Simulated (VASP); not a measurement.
# FrS (Pm-3m) in VASP: notebook

FrS is run at these levels: PBEsol; tasks: single point.

All numbers are computed with VASP 6.6.1; they aren't measurements. Logs are shortened: lines on timing, memory, paths and dates and some standing lists are left out, and cuts for length are marked.

## (1) The cell of the first run

Symmetry: Pm-3m, No. 221, cubic system. The conventional cell has a = 4.460 Å, b = 4.460 Å, c = 4.460 Å, α = 90.00°, β = 90.00°, γ = 90.00°. Within 5.1 Å of Fr (site symmetry m-3m) lie 8 S at 3.86 Å and 6 Fr at 4.46 Å. S (site symmetry m-3m) has 8 Fr at 3.86 Å and 6 S at 4.46 Å within 5.1 Å.

## (2) Single point, PBEsol (44.36 Å³/atom)

INCAR

```
  PREC = Accurate
  ENCUT = 500
  EDIFF = 1E-6
  ISMEAR = 0
  SIGMA = 0.05
  LREAL = F
  LASPH = T
  NELM = 120
  ALGO = Normal
  ISIF = 2
  LWAVE = F
  LCHARG = F
  GGA = PS
  NBANDS = 14
  GGA_COMPAT = F
```

KPOINTS

```
Automatic mesh
0
Gamma
  4 4 4
```

POSCAR

```
FrS
1.0
    4.4599557640      0.0000000000      0.0000000000
    0.0000000000      4.4599557640      0.0000000000
    0.0000000000      0.0000000000      4.4599557640
Fr S
1 1
Direct
    0.0000000000      0.0000000000      0.0000000000
    0.5000000000      0.5000000000      0.5000000000
```

Potentials or basis: VASP PAW PBE potentials, release 64 (Fr_sv, S).

Launch:

```bash
> cat potpaw_PBE.64/Fr_sv/POTCAR potpaw_PBE.64/S/POTCAR > POTCAR
> mpirun -np 1 vasp_std > vasp.out
```

OUTCAR:

```text
PREC = Accurate
   ENCUT = 500
   EDIFF = 1E-6
   ISMEAR = 0
   LREAL = F
   LASPH = T
   NELM = 120
   ISIF = 2
   GGA = PS

 ion  position               nearest neighbor table
   1  0.000  0.000  0.000-
   2  0.500  0.500  0.500-

  LATTYP: Found a simple cubic cell.
 ALAT       =     4.4599557640

  Lattice vectors:

 A1 = (   4.4599557640,   0.0000000000,   0.0000000000)
 A2 = (   0.0000000000,   4.4599557640,   0.0000000000)
 A3 = (   0.0000000000,   0.0000000000,   4.4599557640)

Analysis of symmetry for initial positions (statically):
=====================================================================
 Subroutine PRICEL returns:
 Original cell was already a primitive cell.

 Routine SETGRP: Setting up the symmetry group for a
 simple cubic supercell.

 Subroutine GETGRP returns: Found 48 space group operations
 (whereof 48 operations were pure point group operations)
 out of a pool of 48 trial point group operations.

The static configuration has the point symmetry O_h .

Analysis of symmetry for dynamics (positions and initial velocities):
=====================================================================
 Subroutine PRICEL returns:
 Original cell was already a primitive cell.

 Routine SETGRP: Setting up the symmetry group for a
 simple cubic supercell.

 Subroutine GETGRP returns: Found 48 space group operations
 (whereof 48 operations were pure point group operations)
 out of a pool of 48 trial point group operations.

The dynamic configuration has the point symmetry O_h .

 Subroutine INISYM returns: Found 48 space group operations
 (whereof 48 operations are pure point group operations),
 and found     1 'primitive' translations

----------------------------------------------------------------------------------------

                                     Primitive cell

  volume of cell :      88.7139

  direct lattice vectors                    reciprocal lattice vectors
     4.459955764  0.000000000  0.000000000     0.224217471  0.000000000  0.000000000
     0.000000000  4.459955764  0.000000000     0.000000000  0.224217471  0.000000000
     0.000000000  0.000000000  4.459955764     0.000000000  0.000000000  0.224217471

  length of vectors
     4.459955764  4.459955764  4.459955764     0.224217471  0.224217471  0.224217471

  position of ions in fractional coordinates (direct lattice)
     0.000000000  0.000000000  0.000000000
     0.500000000  0.500000000  0.500000000

  ion indices of the primitive-cell ions
   primitive index   ion index
                 1           1
                 2           2

----------------------------------------------------------------------------------------

 KPOINTS: Automatic mesh

Automatic generation of k-mesh.
 Grid dimensions read from file:
 generate k-points for:    4    4    4

 Generating k-lattice:

  Cartesian coordinates                     Fractional coordinates (reciprocal lattice)
     0.056054368  0.000000000  0.000000000     0.250000000  0.000000000  0.000000000
     0.000000000  0.056054368  0.000000000     0.000000000  0.250000000  0.000000000
     0.000000000  0.000000000  0.056054368     0.000000000  0.000000000  0.250000000

  Length of vectors
     0.056054368  0.056054368  0.056054368

  Shift w.r.t. Gamma in fractional coordinates (k-lattice)
     0.000000000  0.000000000  0.000000000

 Subroutine IBZKPT returns following result:
 ===========================================

 Found     10 irreducible k-points:

 Following reciprocal coordinates:
            Coordinates               Weight
  0.000000  0.000000  0.000000      1.000000
  0.250000  0.000000  0.000000      6.000000
  0.500000  0.000000  0.000000      3.000000
  0.250000  0.250000  0.000000     12.000000
  0.500000  0.250000  0.000000     12.000000
  0.500000  0.500000  0.000000      3.000000
  0.250000  0.250000  0.250000      8.000000
  0.500000  0.250000  0.250000     12.000000
  0.500000  0.500000  0.250000      6.000000
  0.500000  0.500000  0.500000      1.000000
   k-points           NKPTS =     10   k-points in BZ     NKDIM =     10   number of bands    NBANDS=     14
   number of dos      NEDOS =    301   number of ions     NIONS =      2
   total plane-waves  NPLWV =  46656
   dimension x,y,z NGX =    36 NGY =   36 NGZ =   36
   dimension x,y,z NGXF=    72 NGYF=   72 NGZF=   72
   ions per type =               1   1
   NGX,Y,Z   is equivalent  to a cutoff of  13.42, 13.42, 13.42 a.u.
   NGXF,Y,Z  is equivalent  to a cutoff of  26.84, 26.84, 26.84 a.u.
 SYSTEM =  unknown system
   PREC   = accura    normal or accurate (medium, high low for compatibility)
   ISTART =      0    job   : 0-new  1-cont  2-samecut
   ICHARG =      2    charge: 1-file 2-atom 10-const
   ISPIN  =      1    spin polarized calculation?
   LNONCOLLINEAR =      F non collinear calculations
   LSORBIT =      F    spin-orbit coupling
   LASPH  =      T    aspherical Exc in radial PAW
   ENCUT  =  500.0 eV  36.75 Ry    6.06 a.u.   8.13  8.13  8.13*2*pi/ulx,y,z
   NELM   =    120;   NELMIN=  2; NELMDL= -5     # of ELM steps
   EDIFF  = 0.1E-05   stopping-criterion for ELM
   LREAL  =      F    real-space projection
   EDIFFG = 0.1E-04   stopping-criterion for IOM
   NSW    =      0    number of steps for IOM
   IBRION =     -1    ionic relax: 0-MD 1-quasi-New 2-CG
   NFREE  =      0    steps in history (QN), initial steepest desc. (CG)
   ISIF   =      2    stress and relaxation
   ISYM   =      2    0-nonsym 1-usesym 2-fastsym
   POTIM  = 0.5000    time-step for ionic-motion
   TEBEG  =    0.0;   TEEND  =   0.0 temperature during run
   PSTRESS=    0.0 pullay stress
   NELECT =      15.0000    total number of electrons
   NUPDOWN=      -1.0000    fix difference up-down
   EMIN   =  10.00;   EMAX   =-10.00  energy-range for DOS
[... 5 lines left out ...]
     AMIX     =   0.40;   BMIX     =  1.00
     AMIX_MAG =   1.60;   BMIX_MAG =  1.00
  volume/ion in A,a.u.               =      44.36       299.34
  Fermi-wavevector in a.u.,A,eV,Ry     =   0.905263  1.710699 11.149986  0.819501
  Thomas-Fermi vector in A             =   2.028809
   LORBIT       =      0    0 simple, 1 ext, 2 COOP (PROOUT), +10 PAW based schemes
   GGA     = PS    functional components
   LHFCALC =     F    Hartree Fock is set to
   AEXX    =    0.0000 exact exchange contribution
   IVDW    =     0    specifies the selected vdW correction
   LEPSILON=     F    determine dielectric tensor
   LRPA    =     F    only Hartree local field effects (RPA)
 non-spin polarized calculation
 Gauss-broadening in eV      SIGMA  =   0.05
  energy-cutoff  :      500.00
  volume of cell :       88.71
 maximum number of plane-waves:      2301
 NGX is ok and might be reduce to    36
   NGX = 17   NGY = 17   NGZ = 17

 number of electron      15.0000000 magnetization

 Free energy of the ion-electron system (eV)
  ---------------------------------------------------
  ext. energy  EPLUGINS =         0.00000000
  ---------------------------------------------------
  free energy    TOTEN  =        -5.69759928 eV

  energy without entropy =       -5.68415460  energy(sigma->0) =       -5.69087694

 E-fermi :   0.0079     XC(G=0):  -7.8900

 val. band max:       -0.0644054945   @ k =   0.5000   0.0000   0.0000
 cond. band min:       0.0187078785   @ k =   0.5000   0.2500   0.0000
 fundamental gap:      0.0831133730
 Fermi energy:         0.0079112434

 k-point     1 :       0.0000    0.0000    0.0000
  band No.  band energies     occupation
      1     -22.3612      2.00000
      2     -10.2371      2.00000
      3      -5.8963      2.00000
      4      -5.8963      2.00000
      5      -5.8963      2.00000
      6       0.1340      0.00036
      7       0.1340      0.00036
      8       0.1340      0.00036
      9       3.2348      0.00000
     10       4.3933      0.00000
     11       4.3933      0.00000
     12       8.8105      0.00000
     13       8.8105      0.00000
     14       8.8105      0.00000

 k-point     2 :       0.2500    0.0000    0.0000
  band No.  band energies     occupation
      1     -22.3475      2.00000
      2     -10.2480      2.00000
      3      -6.1118      2.00000
      4      -5.8432      2.00000
      5      -5.8432      2.00000
      6      -0.6390      2.00000
      7       0.0374      0.40378
      8       0.0374      0.40378
      9       4.5621      0.00000
     10       4.7678      0.00000
     11       5.5905      0.00000
     12       8.4016      0.00000
     13       8.4016      0.00000
     14       8.5728      0.00000

 k-point     3 :       0.5000    0.0000    0.0000
  band No.  band energies     occupation
      1     -22.3338      2.00000
      2     -10.2628      2.00000
      3      -6.2938      2.00000
      4      -5.7882      2.00000
      5      -5.7882      2.00000
      6      -1.1868      2.00000
      7      -0.0644      1.95919
      8      -0.0644      1.95919
      9       5.4319      0.00000
     10       5.9820      0.00000
     11       7.0875      0.00000
     12       7.1013      0.00000
     13       8.4037      0.00000
     14       8.4037      0.00000
[... 86 lines left out ...]
 k-point     9 :       0.5000    0.5000    0.2500
  band No.  band energies     occupation
      1     -22.2954      2.00000
      2     -10.0646      2.00000
      3      -6.4421      2.00000
      4      -6.4421      2.00000
      5      -6.0508      2.00000
      6      -0.6403      2.00000
      7      -0.6403      2.00000
      8      -0.4771      2.00000
      9       5.8600      0.00000
     10       6.1506      0.00000
     11       6.9863      0.00000
     12       6.9863      0.00000
     13       9.2131      0.00000
     14       9.2131      0.00000

 k-point    10 :       0.5000    0.5000    0.5000
  band No.  band energies     occupation
      1     -22.2829      2.00000
      2     -10.0237      2.00000
      3      -6.3495      2.00000
      4      -6.3495      2.00000
      5      -6.3495      2.00000
      6      -0.9333      2.00000
      7      -0.9333      2.00000
      8      -0.9333      2.00000
      9       7.4887      0.00000
     10       7.4887      0.00000
     11       7.4887      0.00000
     12       8.4111      0.00000
     13       8.4111      0.00000
     14       8.4111      0.00000

------------------------ aborting loop because EDIFF is reached ----------------------------------------

  FORCE on cell =-STRESS in cart. coord.  units (eV):
  Direction    XX          YY          ZZ          XY          YZ          ZX
  --------------------------------------------------------------------------------------
  -------------------------------------------------------------------------------------
  Total       -1.3242577     -1.3242577     -1.3242577     -0.0000000     -0.0000000     -0.0000000
  in kB      -23.9161587    -23.9161587    -23.9161587     -0.0000000     -0.0000000     -0.0000000
  external PRESSURE =     -23.9161587 kB  Pullay stress =       0.0000000 kB

 VOLUME and BASIS-vectors are now :
 -----------------------------------------------------------------------------
  energy-cutoff  :      500.00
  volume of cell :       88.71
      direct lattice vectors                 reciprocal lattice vectors
     4.459955764  0.000000000  0.000000000     0.224217471  0.000000000  0.000000000
     0.000000000  4.459955764  0.000000000     0.000000000  0.224217471  0.000000000
     0.000000000  0.000000000  4.459955764     0.000000000  0.000000000  0.224217471

 POSITION                                       TOTAL-FORCE (eV/Angst)
 -----------------------------------------------------------------------------------
      0.00000      0.00000      0.00000         0.000000      0.000000      0.000000
      2.22998      2.22998      2.22998         0.000000      0.000000      0.000000
 -----------------------------------------------------------------------------------
    total drift:                               -0.000000      0.000000      0.000000

  FREE ENERGIE OF THE ION-ELECTRON SYSTEM (eV)
  ---------------------------------------------------
  free  energy   TOTEN  =        -5.6975992798 eV

  energy  without entropy=       -5.6841546023  energy(sigma->0) =       -5.69087694
```

Run time: 12 s. Hardware: 1 thread of AMD EPYC 7R13 (Zen 3), shared host; peak memory 0.18 GiB.

Results:

```
Free energy            : -5.6976 eV
Pressure               : -2.4 GPa
Band gap on the k mesh : zero (an odd number of electrons rules out a gap without spin polarisation)
```

Caveat: the PAW data sets were made with another functional, which shifts forces and pressure a little; spin-orbit coupling is left out, which moves the levels of the heavy elements; an odd number of electrons without spin polarisation forces a metal; a magnetic or distorted state may lie lower.

## (3) Single point, PBEsol (46.69 Å³/atom)

This run uses another cell than the first one, of 46.69 Å³/atom.

INCAR

```
SYSTEM = FrS
PREC     = Accurate       ! precision mode
ENCUT    = 500            ! plane-wave cutoff, eV
EDIFF    = 1E-6           ! SCF threshold, eV
ISMEAR   = 0              ! smearing method
SIGMA    = 0.05           ! smearing width, eV
LREAL    = .FALSE.        ! projectors in reciprocal space
LASPH    = .TRUE.         ! aspherical terms in the spheres
NELM     = 120            ! most SCF steps
ALGO     = Normal         ! electronic algorithm
ISIF     = 2              ! what is computed and relaxed
LWAVE    = .FALSE.        ! write WAVECAR
LCHARG   = .FALSE.        ! write CHGCAR
GGA      = PS             ! functional
NBANDS   = 14             ! bands
GGA_COMPAT= .FALSE.
```

KPOINTS

```
regular mesh
0
G
  4 4 4
  0 0 0
```

POSCAR

```
FrS
1.0
    4.5368666673      0.0000000000      0.0000000000
    0.0000000000      4.5368666673      0.0000000000
    0.0000000000      0.0000000000      4.5368666673
Fr S
1 1
Direct
    0.0000000000      0.0000000000      0.0000000000
    0.5000000000      0.5000000000      0.5000000000
```

Potentials or basis: VASP PAW PBE potentials, release 64 (Fr_sv, S).

Launch:

```bash
> cat potpaw_PBE.64/Fr_sv/POTCAR potpaw_PBE.64/S/POTCAR > POTCAR
> mpirun -np 1 vasp_std > vasp.out
```

Run time: 12 s. Hardware: 1 thread of AMD EPYC 7R13 (Zen 3), shared host; peak memory 0.18 GiB.

The run converged. Its results:

```
Free energy            : -5.6254 eV
Pressure               : -2.6 GPa
Band gap on the k mesh : zero (an odd number of electrons rules out a gap without spin polarisation)
```

Levels at points of the mesh, in eV from the Fermi level:
```csv
k point,band 3,band 4,band 5,band 6,band 7,band 8,band 9,band 10,band 11,band 12
"(0.00, 0.00, 0.00)",-6.02,-6.02,-6.02,0.10,0.10,0.10,3.06,4.41,4.41,8.62
"(0.50, 0.00, 0.00)",-6.38,-5.93,-5.93,-1.11,-0.06,-0.06,5.38,5.73,6.78,7.09
"(0.50, 0.50, 0.00)",-6.56,-6.56,-5.87,-0.35,-0.35,0.10,4.30,4.87,6.69,6.69
"(0.50, 0.50, 0.50)",-6.42,-6.42,-6.42,-0.85,-0.85,-0.85,7.25,7.25,7.25,8.14
```

Caveat: the PAW data sets were made with another functional, which shifts forces and pressure a little; spin-orbit coupling is left out, which moves the levels of the heavy elements; an odd number of electrons without spin polarisation forces a metal; a magnetic or distorted state may lie lower.

## (4) Single point, PBEsol (49.15 Å³/atom)

This run uses another cell than the first one, of 49.15 Å³/atom.

INCAR is that of step 3.

KPOINTS

```
Automatic mesh
0
G
  4 4 4
  0 0 0
```

POSCAR

```
FrS
1.0
    4.6151038813      0.0000000000      0.0000000000
    0.0000000000      4.6151038813      0.0000000000
    0.0000000000      0.0000000000      4.6151038813
Fr S
1 1
Direct
    0.0000000000      0.0000000000      0.0000000000
    0.5000000000      0.5000000000      0.5000000000
```

Launch:

```bash
> cat potpaw_PBE.64/Fr_sv/POTCAR potpaw_PBE.64/S/POTCAR > POTCAR
> mpirun -np 1 vasp_std > vasp.out
```

Run time: 12 s. Hardware: 1 thread of AMD EPYC 7R13 (Zen 3), shared host; peak memory 0.18 GiB.

It converged, with:

| Item | Value |
| --- | --- |
| Free energy | -5.5445 eV |
| Pressure | -2.7 GPa |
| Band gap on the k mesh | zero (an odd number of electrons rules out a gap without spin polarisation) |

Levels at points of the mesh, in eV from the Fermi level:
| k point | band 4 | band 5 | band 6 | band 7 | band 8 | band 9 | band 10 | band 11 |
| --- | --- | --- | --- | --- | --- | --- | --- | --- |
| (0.00, 0.00, 0.00) | -6.14 | -6.14 | 0.08 | 0.08 | 0.08 | 2.91 | 4.42 | 4.42 |
| (0.50, 0.00, 0.00) | -6.06 | -6.06 | -1.03 | -0.05 | -0.05 | 5.33 | 5.49 | 6.49 |
| (0.50, 0.50, 0.00) | -6.61 | -6.01 | -0.36 | -0.36 | 0.09 | 4.25 | 4.81 | 6.60 |
| (0.50, 0.50, 0.50) | -6.49 | -6.49 | -0.77 | -0.77 | -0.77 | 7.02 | 7.02 | 7.02 |

Caveat: the PAW data sets were made with another functional, which shifts forces and pressure a little; spin-orbit coupling is left out, which moves the levels of the heavy elements; an odd number of electrons without spin polarisation forces a metal; a magnetic or distorted state may lie lower.

## (5) Single point, PBEsol (51.74 Å³/atom)

This run uses another cell than the first one, of 51.74 Å³/atom.

INCAR

```
ALGO = Normal
EDIFF = 1E-6
ENCUT = 500
GGA = PS
GGA_COMPAT = F
ISIF = 2
ISMEAR = 0
LASPH = T
LCHARG = F
LREAL = F
LWAVE = F
NBANDS = 14
NELM = 120
PREC = Accurate
SIGMA = 0.05
```

KPOINTS

```
k-points
0
Gamma
  4 4 4
```

POSCAR

```
FrS
1.0
    4.6946902779      0.0000000000      0.0000000000
    0.0000000000      4.6946902779      0.0000000000
    0.0000000000      0.0000000000      4.6946902779
Fr S
1 1
Direct
    0.0000000000      0.0000000000      0.0000000000
    0.5000000000      0.5000000000      0.5000000000
```

Launch:

```bash
> cat potpaw_PBE.64/Fr_sv/POTCAR potpaw_PBE.64/S/POTCAR > POTCAR
> mpirun -np 1 vasp_std > vasp.out
```

Run time: 13 s. Hardware: 1 thread of AMD EPYC 7R13 (Zen 3), shared host; peak memory 0.18 GiB.

It converged, with:

```yaml
Free_energy: -5.4569 eV
Pressure: -2.7 GPa
Band_gap_on_the_k_mesh: zero (an odd number of electrons rules out a gap without spin polarisation)
```

Levels at points of the mesh, in eV from the Fermi level:
```
           k point  band 3  band 4  band 5  band 6  band 7  band 8  band 9  band 10  band 11  band 12
(0.00, 0.00, 0.00)   -6.26   -6.26   -6.26    0.07    0.07    0.07    2.78     4.42     4.42     8.25
(0.50, 0.00, 0.00)   -6.56   -6.20   -6.20   -0.95   -0.04   -0.04    5.26     5.28     6.23     7.07
(0.50, 0.50, 0.00)   -6.66   -6.66   -6.16   -0.36   -0.36    0.09    4.19     4.75     6.52     6.52
(0.50, 0.50, 0.50)   -6.57   -6.57   -6.57   -0.70   -0.70   -0.70    6.81     6.81     6.81     7.65
```

Caveat: the PAW data sets were made with another functional, which shifts forces and pressure a little; spin-orbit coupling is left out, which moves the levels of the heavy elements; an odd number of electrons without spin polarisation forces a metal; a magnetic or distorted state may lie lower.

## (6) Overview

```tsv
cell	gap on the mesh (eV)	pressure (GPa)
a = 4.460 Å, 2 atoms	none	-2.4
a = 4.537 Å, 2 atoms	none	-2.6
a = 4.615 Å, 2 atoms	none	-2.7
a = 4.695 Å, 2 atoms	none	-2.7
```

Alike in all rows: task single point; level PBEsol; potentials or basis VASP PAW PBE potentials, release 64 (Fr_sv, S); no spin polarisation; k mesh 4 × 4 × 4; cutoff (eV) 500; smearing gaussian 0.05 eV.

Caveats: the PAW data sets were made with another functional, which shifts forces and pressure a little; spin-orbit coupling is left out, which moves the levels of the heavy elements; an odd number of electrons without spin polarisation forces a metal; a magnetic or distorted state may lie lower.

Total energies depend on the potentials used, so only differences within one code and one set of settings carry meaning.

The gap in the log of VASP goes by the Fermi energy; the results here count the filled bands.